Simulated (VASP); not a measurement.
# Ag (Fm-3m) in VASP: single point with PBE

Aim: the single point of Ag with PBE.

Program: VASP 6.6.1. These are calculated values, not measurements. Logs are shortened: lines on timing, memory, paths and dates and some standing lists are left out, and cuts for length are marked.

## 1. The cell of the first run

It takes space group Fm-3m (No. 225, cubic). The conventional cell has a = 4.148 Å, b = 4.148 Å, c = 4.148 Å, α = 90.00°, β = 90.00°, γ = 90.00°. Within 3.9 Å of Ag (site symmetry m-3m) lie 12 Ag at 2.93 Å.

## 2. Single point, PBE

The input, INCAR:

```
  PREC = Accurate
  ENCUT = 500
  EDIFF = 1E-6
  ISMEAR = 0
  SIGMA = 0.1
  LREAL = False
  LASPH = True
  NELM = 120
  ALGO = Normal
  ISIF = 2
  LWAVE = False
  LCHARG = True
  GGA = PE
  LELF = True
  LVHAR = True
  NBANDS = 12
  GGA_COMPAT = False
```

The input, KPOINTS:

```
regular mesh
0
Gamma
  18 18 18
```

The input, POSCAR:

```
Ag
1.0
    0.0000000000      2.0739533066      2.0739533066
    2.0739533066      0.0000000000      2.0739533066
    2.0739533066      2.0739533066      0.0000000000
Ag
1
Direct
    0.0000000000      0.0000000000      0.0000000000
```

Potentials or basis: VASP PAW PBE potentials, release 64 (Ag).

On the command line:

```console
> cat potpaw_PBE.64/Ag/POTCAR > POTCAR
> mpirun -np 1 vasp_std > vasp.out
```

OUTCAR:

```text
PREC = Accurate
   ENCUT = 500
   EDIFF = 1E-6
   ISMEAR = 0
   LREAL = False
   LASPH = True
   NELM = 120
   ISIF = 2
   GGA = PE

 ion  position               nearest neighbor table
   1  0.000  0.000  0.000-

  LATTYP: Found a face centered cubic cell.
 ALAT       =     4.1479066132

  Lattice vectors:

 A1 = (   0.0000000000,   2.0739533066,   2.0739533066)
 A2 = (   2.0739533066,   0.0000000000,   2.0739533066)
 A3 = (   2.0739533066,   2.0739533066,   0.0000000000)

Analysis of symmetry for initial positions (statically):
=====================================================================
 Subroutine PRICEL returns:
 Original cell was already a primitive cell.

 Routine SETGRP: Setting up the symmetry group for a
 face centered cubic supercell.

 Subroutine GETGRP returns: Found 48 space group operations
 (whereof 48 operations were pure point group operations)
 out of a pool of 48 trial point group operations.

The static configuration has the point symmetry O_h .

Analysis of symmetry for dynamics (positions and initial velocities):
=====================================================================
 Subroutine PRICEL returns:
 Original cell was already a primitive cell.

 Routine SETGRP: Setting up the symmetry group for a
 face centered cubic supercell.

 Subroutine GETGRP returns: Found 48 space group operations
 (whereof 48 operations were pure point group operations)
 out of a pool of 48 trial point group operations.

The dynamic configuration has the point symmetry O_h .

 Subroutine INISYM returns: Found 48 space group operations
 (whereof 48 operations are pure point group operations),
 and found     1 'primitive' translations

----------------------------------------------------------------------------------------

                                     Primitive cell

  volume of cell :      17.8413

  direct lattice vectors                    reciprocal lattice vectors
     0.000000000  2.073953307  2.073953307    -0.241085466  0.241085466  0.241085466
     2.073953307  0.000000000  2.073953307     0.241085466 -0.241085466  0.241085466
     2.073953307  2.073953307  0.000000000     0.241085466  0.241085466 -0.241085466

  length of vectors
     2.933012894  2.933012894  2.933012894     0.417572277  0.417572277  0.417572277

  position of ions in fractional coordinates (direct lattice)
     0.000000000  0.000000000  0.000000000

  ion indices of the primitive-cell ions
   primitive index   ion index
                 1           1

----------------------------------------------------------------------------------------

 KPOINTS: regular mesh

Automatic generation of k-mesh.
 Grid dimensions read from file:
 generate k-points for:   18   18   18

 Generating k-lattice:

  Cartesian coordinates                     Fractional coordinates (reciprocal lattice)
    -0.013393637  0.013393637  0.013393637     0.055555556  0.000000000  0.000000000
     0.013393637 -0.013393637  0.013393637     0.000000000  0.055555556  0.000000000
     0.013393637  0.013393637 -0.013393637     0.000000000  0.000000000  0.055555556

  Length of vectors
     0.023198460  0.023198460  0.023198460

  Shift w.r.t. Gamma in fractional coordinates (k-lattice)
     0.000000000  0.000000000  0.000000000

 Subroutine IBZKPT returns following result:
 ===========================================

 Found    195 irreducible k-points:

 Following reciprocal coordinates:
            Coordinates               Weight
  0.000000  0.000000  0.000000      1.000000
  0.055556  0.000000  0.000000      8.000000
  0.111111  0.000000  0.000000      8.000000
  0.166667  0.000000  0.000000      8.000000
  0.222222  0.000000  0.000000      8.000000
  0.277778  0.000000  0.000000      8.000000
[... 16 lines left out ...]
 -0.277778  0.055556  0.000000     24.000000
 -0.222222  0.055556  0.000000     24.000000
 [... further k-points ...]
   k-points           NKPTS =    195   k-points in BZ     NKDIM =    195   number of bands    NBANDS=     12
   number of dos      NEDOS =    301   number of ions     NIONS =      1
   total plane-waves  NPLWV =  13824
   dimension x,y,z NGX =    24 NGY =   24 NGZ =   24
   dimension x,y,z NGXF=    48 NGYF=   48 NGZF=   48
   ions per type =               1
   NGX,Y,Z   is equivalent  to a cutoff of  13.60, 13.60, 13.60 a.u.
   NGXF,Y,Z  is equivalent  to a cutoff of  27.21, 27.21, 27.21 a.u.
 SYSTEM =  unknown system
   PREC   = accura    normal or accurate (medium, high low for compatibility)
   ISTART =      0    job   : 0-new  1-cont  2-samecut
   ICHARG =      2    charge: 1-file 2-atom 10-const
   ISPIN  =      1    spin polarized calculation?
   LNONCOLLINEAR =      F non collinear calculations
   LSORBIT =      F    spin-orbit coupling
   LASPH  =      T    aspherical Exc in radial PAW
   ENCUT  =  500.0 eV  36.75 Ry    6.06 a.u.   5.35  5.35  5.35*2*pi/ulx,y,z
   NELM   =    120;   NELMIN=  2; NELMDL= -5     # of ELM steps
   EDIFF  = 0.1E-05   stopping-criterion for ELM
   LREAL  =      F    real-space projection
   EDIFFG = 0.1E-04   stopping-criterion for IOM
   NSW    =      0    number of steps for IOM
   IBRION =     -1    ionic relax: 0-MD 1-quasi-New 2-CG
   NFREE  =      0    steps in history (QN), initial steepest desc. (CG)
   ISIF   =      2    stress and relaxation
   ISYM   =      2    0-nonsym 1-usesym 2-fastsym
   POTIM  = 0.5000    time-step for ionic-motion
   TEBEG  =    0.0;   TEEND  =   0.0 temperature during run
   PSTRESS=    0.0 pullay stress
   NELECT =      11.0000    total number of electrons
   NUPDOWN=      -1.0000    fix difference up-down
   EMIN   =  10.00;   EMAX   =-10.00  energy-range for DOS
   EFERMI =   0.00;   METHOD = LEGACY
   ISMEAR =     0;   SIGMA  =   0.10  broadening in eV -4-tet -1-fermi 0-gaus
   EFERMI_NEDOS =   21; number of points for ismear=-14 and -15
   IALGO  =     38    algorithm
   IMIX   =      4    mixing-type and parameters
     AMIX     =   0.40;   BMIX     =  1.00
     AMIX_MAG =   1.60;   BMIX_MAG =  1.00
  volume/ion in A,a.u.               =      17.84       120.40
  Fermi-wavevector in a.u.,A,eV,Ry     =   1.393360  2.633069 26.415069  1.941453
  Thomas-Fermi vector in A             =   2.517014
   LORBIT       =      0    0 simple, 1 ext, 2 COOP (PROOUT), +10 PAW based schemes
   GGA     = PE    functional components
   LHFCALC =     F    Hartree Fock is set to
   AEXX    =    0.0000 exact exchange contribution
   IVDW    =     0    specifies the selected vdW correction
   LEPSILON=     F    determine dielectric tensor
   LRPA    =     F    only Hartree local field effects (RPA)
 non-spin polarized calculation
 Gauss-broadening in eV      SIGMA  =   0.10
  energy-cutoff  :      500.00
  volume of cell :       17.84
 maximum number of plane-waves:       467
 NGX is ok and might be reduce to    24

 number of electron      11.0000000 magnetization

 Free energy of the ion-electron system (eV)
  ---------------------------------------------------
  ext. energy  EPLUGINS =         0.00000000
  ---------------------------------------------------
  free energy    TOTEN  =        -2.72084497 eV

  energy without entropy =       -2.71975770  energy(sigma->0) =       -2.72030134

 E-fermi :   7.7845     XC(G=0): -11.9411

 val. band max:        7.7540227650   @ k =   0.5000   0.1667   0.0556
 cond. band min:       7.8937170268   @ k =   0.5000   0.3333   0.1111
 fundamental gap:      0.1396942618
 Fermi energy:         7.7845428130

 k-point     1 :       0.0000    0.0000    0.0000
  band No.  band energies     occupation
      1       0.3752      2.00000
      2       3.1682      2.00000
      3       3.1682      2.00000
      4       3.1682      2.00000
      5       4.1219      2.00000
      6       4.1219      2.00000
      7      23.7349      0.00000
      8      27.0449      0.00000
      9      27.0449      0.00000
     10      27.0449      0.00000
     11      31.7442      0.00000
     12      32.6040      0.00000

 k-point     2 :       0.0556    0.0000    0.0000
  band No.  band energies     occupation
      1       0.4685      2.00000
      2       3.1478      2.00000
      3       3.1933      2.00000
      4       3.1933      2.00000
      5       4.1124      2.00000
      6       4.1124      2.00000
      7      23.7397      0.00000
      8      26.2036      0.00000
      9      27.0699      0.00000
     10      27.0699      0.00000
     11      31.7539      0.00000
     12      32.5176      0.00000

 k-point     3 :       0.1111    0.0000    0.0000
  band No.  band energies     occupation
      1       0.7382      2.00000
      2       3.1007      2.00000
      3       3.2585      2.00000
      4       3.2585      2.00000
      5       4.0939      2.00000
      6       4.0939      2.00000
      7      23.3796      0.00000
      8      24.8897      0.00000
      9      27.1234      0.00000
     10      27.1234      0.00000
     11      30.9339      0.00000
     12      32.1933      0.00000
[... 286 lines left out ...]
 k-point    23 :      -0.2778    0.0556    0.0000
  band No.  band energies     occupation
      1       1.8727      2.00000
      2       3.2919      2.00000
      3       3.3483      2.00000
      4       3.7941      2.00000
      5       4.2576      2.00000
      6       4.7436      2.00000
      7      16.9226      0.00000
      8      23.5024      0.00000
      9      25.4569      0.00000
     10      27.7053      0.00000
     11      29.6275      0.00000
     12      29.7822      0.00000

 k-point    24 :      -0.2222    0.0556    0.0000
  band No.  band energies     occupation
      1       1.7349      2.00000
      2       3.1934      2.00000
      3       3.3953      2.00000
      4       3.4225      2.00000
      5       4.0810      2.00000
      6       4.4235      2.00000
      7      19.0343      0.00000
      8      23.7901      0.00000
      9      26.0011      0.00000
     10      28.3980      0.00000
     11      29.1523      0.00000
     12      30.0567      0.00000

 [... further k-points ...]

------------------------ aborting loop because EDIFF is reached ----------------------------------------

  FORCE on cell =-STRESS in cart. coord.  units (eV):
  Direction    XX          YY          ZZ          XY          YZ          ZX
  --------------------------------------------------------------------------------------
  -------------------------------------------------------------------------------------
  Total       -0.0128581     -0.0128581     -0.0128581      0.0000000      0.0000000     -0.0000000
  in kB       -1.1546775     -1.1546775     -1.1546775      0.0000000      0.0000000     -0.0000000
  external PRESSURE =      -1.1546775 kB  Pullay stress =       0.0000000 kB

 VOLUME and BASIS-vectors are now :
 -----------------------------------------------------------------------------
  energy-cutoff  :      500.00
  volume of cell :       17.84
      direct lattice vectors                 reciprocal lattice vectors
     0.000000000  2.073953307  2.073953307    -0.241085466  0.241085466  0.241085466
     2.073953307  0.000000000  2.073953307     0.241085466 -0.241085466  0.241085466
     2.073953307  2.073953307  0.000000000     0.241085466  0.241085466 -0.241085466

 POSITION                                       TOTAL-FORCE (eV/Angst)
 -----------------------------------------------------------------------------------
      0.00000      0.00000      0.00000         0.000000      0.000000      0.000000
 -----------------------------------------------------------------------------------
    total drift:                               -0.000000      0.000000     -0.000000

  FREE ENERGIE OF THE ION-ELECTRON SYSTEM (eV)
  ---------------------------------------------------
  free  energy   TOTEN  =        -2.7208449740 eV

  energy  without entropy=       -2.7197576974  energy(sigma->0) =       -2.72030134
```

Wall time 13 s (1 thread of Intel Xeon 8259CL, shared host); peak memory 0.16 GiB.

Results:

```
Free energy            : -2.7208 eV
Pressure               : -0.1 GPa
Band gap on the k mesh : zero (an odd number of electrons rules out a gap without spin polarisation)
```

The gap in the log of VASP goes by the Fermi energy; the results here count the filled bands.